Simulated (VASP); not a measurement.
# NaCl (Fm-3m) in VASP: single point with PBEsol

Aim: the single point of NaCl with PBEsol.

Program: VASP 6.6.1. These are calculated values, not measurements. Logs are shortened: lines on timing, memory, paths and dates and some standing lists are left out, and cuts for length are marked.

### 1 The cell of the first run

The structure is cubic, space group Fm-3m (No. 225). Conventional cell: a = 5.602 Å, b = 5.602 Å, c = 5.602 Å, α = 90.00°, β = 90.00°, γ = 90.00°. Na (site symmetry m-3m) has 6 Cl at 2.80 Å within 3.7 Å. Within 3.7 Å of Cl (site symmetry m-3m) lie 6 Na at 2.80 Å.

### 2 Single point, PBEsol

Contents of INCAR:

```
SYSTEM = NaCl
PREC = Accurate ; ENCUT = 500
EDIFF = 1E-6 ; ISMEAR = -1
SIGMA = 0.01 ; LREAL = .False.
LASPH = .True. ; NELM = 120
ALGO = Normal ; ISIF = 2
LWAVE = .False. ; LCHARG = .False.
GGA = PS ; NBANDS = 14
GGA_COMPAT = .False.
```

Contents of KPOINTS:

```
regular mesh
0
Gamma
  8 8 8
  0 0 0
```

Contents of POSCAR:

```
NaCl
1.0
    0.0000000000      2.8009366420      2.8009366420
    2.8009366420      0.0000000000      2.8009366420
    2.8009366420      2.8009366420      0.0000000000
Na Cl
1 1
Direct
    0.0000000000      0.0000000000      0.0000000000
    0.5000000000      0.5000000000      0.5000000000
```

Potentials or basis: VASP PAW PBE potentials, release 64 (Na_pv, Cl).

Started as:

```console
$ cat potpaw_PBE.64/Na_pv/POTCAR potpaw_PBE.64/Cl/POTCAR > POTCAR
$ mpirun -np 1 vasp_std > vasp.out
```

OUTCAR:

```text
SYSTEM = NaCl
   PREC = Accurate
   ENCUT = 500
   EDIFF = 1E-6
   ISMEAR = -1
   LREAL = .False.
   LASPH = .True.
   NELM = 120
   ISIF = 2
   GGA = PS

 ion  position               nearest neighbor table
   1  0.000  0.000  0.000-
   2  0.500  0.500  0.500-

  LATTYP: Found a face centered cubic cell.
 ALAT       =     5.6018732840

  Lattice vectors:

 A1 = (   0.0000000000,   2.8009366420,   2.8009366420)
 A2 = (   2.8009366420,   0.0000000000,   2.8009366420)
 A3 = (   2.8009366420,   2.8009366420,   0.0000000000)

Analysis of symmetry for initial positions (statically):
=====================================================================
 Subroutine PRICEL returns:
 Original cell was already a primitive cell.

 Routine SETGRP: Setting up the symmetry group for a
 face centered cubic supercell.

 Subroutine GETGRP returns: Found 48 space group operations
 (whereof 48 operations were pure point group operations)
 out of a pool of 48 trial point group operations.

The static configuration has the point symmetry O_h .

Analysis of symmetry for dynamics (positions and initial velocities):
=====================================================================
 Subroutine PRICEL returns:
 Original cell was already a primitive cell.

 Routine SETGRP: Setting up the symmetry group for a
 face centered cubic supercell.

 Subroutine GETGRP returns: Found 48 space group operations
 (whereof 48 operations were pure point group operations)
 out of a pool of 48 trial point group operations.

The dynamic configuration has the point symmetry O_h .

 Subroutine INISYM returns: Found 48 space group operations
 (whereof 48 operations are pure point group operations),
 and found     1 'primitive' translations

----------------------------------------------------------------------------------------

                                     Primitive cell

  volume of cell :      43.9481

  direct lattice vectors                    reciprocal lattice vectors
     0.000000000  2.800936642  2.800936642    -0.178511714  0.178511714  0.178511714
     2.800936642  0.000000000  2.800936642     0.178511714 -0.178511714  0.178511714
     2.800936642  2.800936642  0.000000000     0.178511714  0.178511714 -0.178511714

  length of vectors
     3.961122586  3.961122586  3.961122586     0.309191358  0.309191358  0.309191358

  position of ions in fractional coordinates (direct lattice)
     0.000000000  0.000000000  0.000000000
     0.500000000  0.500000000  0.500000000

  ion indices of the primitive-cell ions
   primitive index   ion index
                 1           1
                 2           2

----------------------------------------------------------------------------------------

 KPOINTS: regular mesh

Automatic generation of k-mesh.
 Grid dimensions read from file:
 generate k-points for:    8    8    8

 Generating k-lattice:

  Cartesian coordinates                     Fractional coordinates (reciprocal lattice)
    -0.022313964  0.022313964  0.022313964     0.125000000  0.000000000  0.000000000
     0.022313964 -0.022313964  0.022313964     0.000000000  0.125000000  0.000000000
     0.022313964  0.022313964 -0.022313964     0.000000000  0.000000000  0.125000000

  Length of vectors
     0.038648920  0.038648920  0.038648920

  Shift w.r.t. Gamma in fractional coordinates (k-lattice)
     0.000000000  0.000000000  0.000000000

 Subroutine IBZKPT returns following result:
 ===========================================

 Found     29 irreducible k-points:

 Following reciprocal coordinates:
            Coordinates               Weight
  0.000000  0.000000  0.000000      1.000000
  0.125000  0.000000  0.000000      8.000000
  0.250000  0.000000  0.000000      8.000000
  0.375000  0.000000  0.000000      8.000000
  0.500000  0.000000  0.000000      4.000000
  0.125000  0.125000  0.000000      6.000000
[... 16 lines left out ...]
  0.500000  0.250000  0.125000     48.000000
 -0.375000  0.250000  0.125000     24.000000
 [... further k-points ...]
   k-points           NKPTS =     29   k-points in BZ     NKDIM =     29   number of bands    NBANDS=     14
   number of dos      NEDOS =    301   number of ions     NIONS =      2
   total plane-waves  NPLWV =  27000
   dimension x,y,z NGX =    30 NGY =   30 NGZ =   30
   dimension x,y,z NGXF=    60 NGYF=   60 NGZF=   60
   ions per type =               1   1
   NGX,Y,Z   is equivalent  to a cutoff of  12.59, 12.59, 12.59 a.u.
   NGXF,Y,Z  is equivalent  to a cutoff of  25.18, 25.18, 25.18 a.u.
 SYSTEM =  NaCl
   PREC   = accura    normal or accurate (medium, high low for compatibility)
   ISTART =      0    job   : 0-new  1-cont  2-samecut
   ICHARG =      2    charge: 1-file 2-atom 10-const
   ISPIN  =      1    spin polarized calculation?
   LNONCOLLINEAR =      F non collinear calculations
   LSORBIT =      F    spin-orbit coupling
   LASPH  =      T    aspherical Exc in radial PAW
   ENCUT  =  500.0 eV  36.75 Ry    6.06 a.u.   7.22  7.22  7.22*2*pi/ulx,y,z
   NELM   =    120;   NELMIN=  2; NELMDL= -5     # of ELM steps
   EDIFF  = 0.1E-05   stopping-criterion for ELM
   LREAL  =      F    real-space projection
   EDIFFG = 0.1E-04   stopping-criterion for IOM
   NSW    =      0    number of steps for IOM
   IBRION =     -1    ionic relax: 0-MD 1-quasi-New 2-CG
   NFREE  =      0    steps in history (QN), initial steepest desc. (CG)
   ISIF   =      2    stress and relaxation
   ISYM   =      2    0-nonsym 1-usesym 2-fastsym
   POTIM  = 0.5000    time-step for ionic-motion
   TEBEG  =    0.0;   TEEND  =   0.0 temperature during run
   PSTRESS=    0.0 pullay stress
   NELECT =      14.0000    total number of electrons
   NUPDOWN=      -1.0000    fix difference up-down
   EMIN   =  10.00;   EMAX   =-10.00  energy-range for DOS
   EFERMI =   0.00;   METHOD = LEGACY
   ISMEAR =    -1;   SIGMA  =   0.01  broadening in eV -4-tet -1-fermi 0-gaus
   EFERMI_NEDOS =   21; number of points for ismear=-14 and -15
   IALGO  =     38    algorithm
   IMIX   =      4    mixing-type and parameters
     AMIX     =   0.40;   BMIX     =  1.00
     AMIX_MAG =   1.60;   BMIX_MAG =  1.00
  volume/ion in A,a.u.               =      21.97       148.29
  Fermi-wavevector in a.u.,A,eV,Ry     =   1.118075  2.112855 17.008527  1.250091
  Thomas-Fermi vector in A             =   2.254703
   LORBIT       =      0    0 simple, 1 ext, 2 COOP (PROOUT), +10 PAW based schemes
   GGA     = PS    functional components
   LHFCALC =     F    Hartree Fock is set to
   AEXX    =    0.0000 exact exchange contribution
   IVDW    =     0    specifies the selected vdW correction
   LEPSILON=     F    determine dielectric tensor
   LRPA    =     F    only Hartree local field effects (RPA)
 non-spin polarized calculation
  energy-cutoff  :      500.00
  volume of cell :       43.95
 maximum number of plane-waves:      1139
 NGX is ok and might be reduce to    30

 number of electron      14.0000004 magnetization

 Free energy of the ion-electron system (eV)
  ---------------------------------------------------
  ext. energy  EPLUGINS =         0.00000000
  ---------------------------------------------------
  free energy    TOTEN  =        -6.99821294 eV

  energy without entropy =       -6.99821294  energy(sigma->0) =       -6.99821294

 E-fermi :  -0.4327     XC(G=0):  -8.4236

 val. band max:       -0.6662537831   @ k =   0.0000   0.0000   0.0000
 cond. band min:       4.3402920173   @ k =   0.0000   0.0000   0.0000
 fundamental gap:      5.0065458004
 Fermi energy:        -0.4327439531

 k-point     1 :       0.0000    0.0000    0.0000
  band No.  band energies     occupation
      1     -21.2801      2.00000
      2     -21.2801      2.00000
      3     -21.2801      2.00000
      4     -13.3580      2.00000
      5      -0.6663      2.00000
      6      -0.6663      2.00000
      7      -0.6663      2.00000
      8       4.3403      0.00000
      9      10.3503      0.00000
     10      10.3503      0.00000
     11      10.3503      0.00000
     12      12.5980      0.00000
     13      12.5980      0.00000
     14      14.0046      0.00000

 k-point     2 :       0.1250    0.0000    0.0000
  band No.  band energies     occupation
      1     -21.2851      2.00000
      2     -21.2805      2.00000
      3     -21.2804      2.00000
      4     -13.3069      2.00000
      5      -1.0599      2.00000
      6      -0.7097      2.00000
      7      -0.7097      2.00000
      8       4.8531      0.00000
      9       9.7847      0.00000
     10      10.5495      0.00000
     11      10.5495      0.00000
     12      12.3328      0.00000
     13      12.3328      0.00000
     14      14.9846      0.00000

 k-point     3 :       0.2500    0.0000    0.0000
  band No.  band energies     occupation
      1     -21.2971      2.00000
      2     -21.2813      2.00000
      3     -21.2813      2.00000
      4     -13.1798      2.00000
      5      -1.8299      2.00000
      6      -0.8112      2.00000
      7      -0.8112      2.00000
      8       5.8312      0.00000
      9       9.2371      0.00000
     10      10.6590      0.00000
     11      10.6590      0.00000
     12      12.5417      0.00000
     13      12.5417      0.00000
     14      14.9589      0.00000
[... 324 lines left out ...]
 k-point    23 :       0.5000    0.2500    0.1250
  band No.  band energies     occupation
      1     -21.3046      2.00000
      2     -21.2888      2.00000
      3     -21.2841      2.00000
      4     -12.9981      2.00000
      5      -2.2913      2.00000
      6      -1.3952      2.00000
      7      -1.0473      2.00000
      8       7.4096      0.00000
      9       8.8297      0.00000
     10       9.2083      0.00000
     11      11.2195      0.00000
     12      13.0370      0.00000
     13      15.4197      0.00000
     14      15.9398      0.00000

 k-point    24 :      -0.3750    0.2500    0.1250
  band No.  band energies     occupation
      1     -21.3071      2.00000
      2     -21.2893      2.00000
      3     -21.2850      2.00000
      4     -12.9562      2.00000
      5      -2.4141      2.00000
      6      -1.4783      2.00000
      7      -1.1033      2.00000
      8       7.5307      0.00000
      9       8.8752      0.00000
     10       9.5118      0.00000
     11      11.0313      0.00000
     12      13.6607      0.00000
     13      14.9762      0.00000
     14      16.0568      0.00000

 [... further k-points ...]

------------------------ aborting loop because EDIFF is reached ----------------------------------------

  FORCE on cell =-STRESS in cart. coord.  units (eV):
  Direction    XX          YY          ZZ          XY          YZ          ZX
  --------------------------------------------------------------------------------------
  -------------------------------------------------------------------------------------
  Total       -0.0002822     -0.0002822     -0.0002822     -0.0000000     -0.0000000      0.0000000
  in kB       -0.0102893     -0.0102893     -0.0102893     -0.0000000     -0.0000000      0.0000000
  external PRESSURE =      -0.0102893 kB  Pullay stress =       0.0000000 kB

 VOLUME and BASIS-vectors are now :
 -----------------------------------------------------------------------------
  energy-cutoff  :      500.00
  volume of cell :       43.95
      direct lattice vectors                 reciprocal lattice vectors
     0.000000000  2.800936642  2.800936642    -0.178511714  0.178511714  0.178511714
     2.800936642  0.000000000  2.800936642     0.178511714 -0.178511714  0.178511714
     2.800936642  2.800936642  0.000000000     0.178511714  0.178511714 -0.178511714

 POSITION                                       TOTAL-FORCE (eV/Angst)
 -----------------------------------------------------------------------------------
      0.00000      0.00000      0.00000        -0.000000      0.000000     -0.000000
      2.80094      2.80094      2.80094         0.000000     -0.000000      0.000000
 -----------------------------------------------------------------------------------
    total drift:                               -0.000000      0.000000      0.000000

  FREE ENERGIE OF THE ION-ELECTRON SYSTEM (eV)
  ---------------------------------------------------
  free  energy   TOTEN  =        -6.9982129427 eV

  energy  without entropy=       -6.9982129427  energy(sigma->0) =       -6.99821294
```

Wall time 21 s (1 thread of Intel Xeon 8481C, shared host); peak memory 0.16 GiB.

What came out:

| Item | Value |
| --- | --- |
| Free energy | -6.9982 eV |
| Pressure | 0.0 GPa |
| Band gap on the k mesh | 5.01 eV |

Levels at points of the mesh, in eV from the valence-band top:
| k point | band 5 | band 6 | band 7 | band 8 | band 9 | band 10 |
| --- | --- | --- | --- | --- | --- | --- |
| (0.00, 0.00, 0.00) | 0.00 | 0.00 | 0.00 | 5.01 | 11.02 | 11.02 |
| (0.50, 0.00, 0.00) | -2.03 | -0.28 | -0.28 | 7.11 | 10.66 | 10.91 |
| (0.50, 0.50, 0.00) | -1.76 | -0.63 | -0.63 | 7.49 | 7.87 | 11.27 |

Caveat: the PAW data sets were made with another functional, which shifts forces and pressure a little.
